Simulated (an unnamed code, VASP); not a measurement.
AlCu3: VASP beside the unnamed code

INCAR

```
PREC = Accurate
ENCUT = 520
EDIFF = 1E-6
ISMEAR = 0
SIGMA = 0.15
LREAL = F
LASPH = T
NELM = 60
ALGO = Fast
ISIF = 2
LWAVE = F
LCHARG = F
GGA = CA
NBANDS = 26
```

The input KPOINTS:

```
regular mesh
0
Gamma
  14 14 14
```

POSCAR

```
AlCu3
1.0
   -0.1126285762      2.7556713282      2.7556713282
    2.7556713282     -0.1126285762      2.7556713282
    2.7556713282      2.7556713282     -0.1126285762
Al Cu
1 3
Direct
    0.0000000000      0.0000000000      0.0000000000
    0.5000000000      0.5000000000      0.5000000000
    0.2500000000      0.2500000000      0.2500000000
    0.7500000000      0.7500000000      0.7500000000
```

Input for the unnamed code:

```yaml
crystal:
  lattice:
    - [-0.1126285762, 2.7556713282, 2.7556713282]
    - [2.7556713282, -0.1126285762, 2.7556713282]
    - [2.7556713282, 2.7556713282, -0.1126285762]
  atoms:
    - { symbol: Al, position: [0.0, 0.0, 0.0] }
    - { symbol: Cu, position: [0.5, 0.5, 0.5] }
    - { symbol: Cu, position: [0.25, 0.25, 0.25] }
    - { symbol: Cu, position: [0.75, 0.75, 0.75] }
basis:
  ecutwfc: 520.0
kpoints:
  mp_grid: { grid: [14, 14, 14] }
hamiltonian:
  xc: lda
  pseudopotentials: { kind: paw, paw: { folder: soft_1 } }
scf:
  occupations: { method: gaussian, width: 0.15 }
output:
  forces: true
  stress: true
  eigenvalues: true
```

Alike in both runs: task single point; functional LDA; k mesh 14 × 14 × 14; occupations gaussian, width 0.15 eV; no spin polarisation.

|  | VASP | unnamed code |
| --- | --- | --- |
| version | VASP 6.6.1 | unnamed code |
| potentials or method | VASP PAW LDA potentials, release 64 (Al, Cu) | scalar-relativistic, plane waves, PAW |
| plane-wave cutoff (eV) | 520 | 520 |
| valence electrons in the cell | 36 | 60 |

```tsv
	VASP	unnamed code	unnamed code less VASP
gap on the k mesh at the Fermi level (eV)	none	none	-
pressure (GPa)	9.2	8.4	-0.75
traceless stress, the component that is largest in VASP (GPa)	6.56	6.53	-0.024
rms of the force components (eV/Å)	0.008	0.009	+0.0017
```

The unnamed code warns that its potentials were made for another functional, while VASP's fit it. LDA's correlation is that of Perdew and Zunger in VASP and of Perdew and Wang (1992) in the unnamed code. Atom by atom the forces differ by 0.002 eV/Å (rms over components). A gap of «none» marks a metal or a gap that the smearing closes. VASP's potentials hold 36 valence electrons a cell and the unnamed code's 60, so a difference there can come from the potentials and not from the codes.

Cost of the runs:

- unnamed code: 42 s of wall time on 2 threads of an Arm Neoverse N1, started by `dft run input.yaml --threads 2 --pin off --max-ram 4096MiB --backend cpu --events-out ev --progress --plain --runs-dir out`.

Each time is that of a single run on a host shared with other jobs, which can slow it. A run may also have computed things that aren't shown. The unnamed code was a development build.
